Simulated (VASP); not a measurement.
Write the native input for VASP 6.6.1 that does the following.

```yaml
Task: single point
Functional: PBEsol
Potentials_or_basis: VASP PAW PBE potentials, release 64 (Pt, Se)
Cutoff: 520 eV
k_mesh: 12 × 12 × 10
Occupations: gaussian, width 0.15 eV
Spin: no spin polarisation
Dipole_correction: no
Further_INCAR_settings: ALGO = Fast; EDIFF = 1e-06; NBANDS = 18
```

The structure of PtSe2 lies in POSCAR:

```
PtSe2
1.0
    3.7240006046      0.0000000000      0.0000000000
   -1.8620003023      3.1283267535      0.0000000000
    0.0000000000      0.0000000000      5.0620000000
Pt Se
1 2
Direct
    0.0000000000      0.0000000000      0.0000000000
    0.3333333333      0.6666666667      0.2500000000
    0.6666666667      0.3333333333      0.7500000000
```

This cell differs from its parent crystal: strain -0.0300 x Voigt [0, 1, 0, 0, 0, 0].

These files were run (other wordings do the same):

INCAR

```
  ALGO = Fast
  EDIFF = 1E-6
  ENCUT = 520
  GGA = PS
  ISIF = 2
  ISMEAR = 0
  LASPH = T
  LCHARG = F
  LREAL = F
  LWAVE = F
  NBANDS = 18
  NELM = 100
  PREC = Accurate
  SIGMA = 0.15
```

KPOINTS

```
k-points
0
Gamma
  12 12 10
```

Potentials or basis: VASP PAW PBE potentials, release 64 (Pt, Se).

The run is started by

```console
$ cat potpaw_PBE.64/Pt/POTCAR potpaw_PBE.64/Se/POTCAR > POTCAR
$ mpirun -np 1 vasp_std > vasp.out
```

Results of the run:

```json
{
  "Pressure": "7.4 GPa",
  "Largest force": "0.753 eV/Å",
  "Band gap on the k mesh": "zero (bands 11 and 12 overlap by 0.45 eV)"
}
```

Caveat: the cell differs from its parent crystal (strain -0.0300 x Voigt [0, 1, 0, 0, 0, 0]); the stress differs along the axes, from 5 to 11 GPa; the PAW data sets were made with another functional, which shifts forces and pressure a little; spin-orbit coupling is left out, which moves the levels of the heavy elements.

Wall time 9.1 min on 1 thread of Oxide Virtual Turin-like Processor (shared host), peak memory 0.48 GiB.
